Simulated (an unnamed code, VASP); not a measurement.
# MnO in VASP and in the unnamed code

```
Mn O
1.0
     0.00000    2.23672    2.23672
     2.23672    0.00000    2.23672
     2.23672    2.23672    0.00000
Mn O
1 1
Direct
  0.00000 0.00000 0.00000
  0.50000 0.50000 0.50000
```

Change from the starting cell: volume scaled by 1.02, crystal datasets.

Alike in both runs: task electric field gradients; functional PBE; k mesh 16 × 16 × 16; occupations fermi-dirac, width 0.05 eV; collinear spin.

|  | VASP | unnamed code |
| --- | --- | --- |
| version | VASP 6.6.1 | unnamed code |
| potentials or method | VASP PAW PBE potentials, release 64 (Mn_pv, O), cutoff 520 eV | all-electron PAW with datasets made for the crystal, scalar-relativistic |

```csv
,VASP,unnamed code,unnamed code less VASP
pressure (GPa),-2.0,-2.2,-0.17
net moment per atom (μB),2.40,2.40,0.000
size of the moment on the site where the two differ most (μB),4.36,4.09,-0.268
```

Site moments also hang on the region over which each program counts them. The unnamed code ran all-electron here, and VASP with PAW potentials.

How long it took:

|  | VASP | unnamed code |
| --- | --- | --- |
| wall time | not given | 31 s |
| run on | 1 core | 1 thread |
| processor | Intel Xeon Platinum 8488C (Sapphire Rapids) | Intel Xeon Platinum 8488C (Sapphire Rapids) |
| launch command | `mpirun -np 1 vasp_std > vasp.out` | `dft run input.yaml --threads 1 --pin off --max-ram 3072MiB --backend cpu --events-out ev --progress --plain --runs-dir out` |

Each run was timed once on a host shared with other jobs, which can slow it. A time includes anything else that the run computed. The unnamed code was a development build. These times show the scale of the cost.
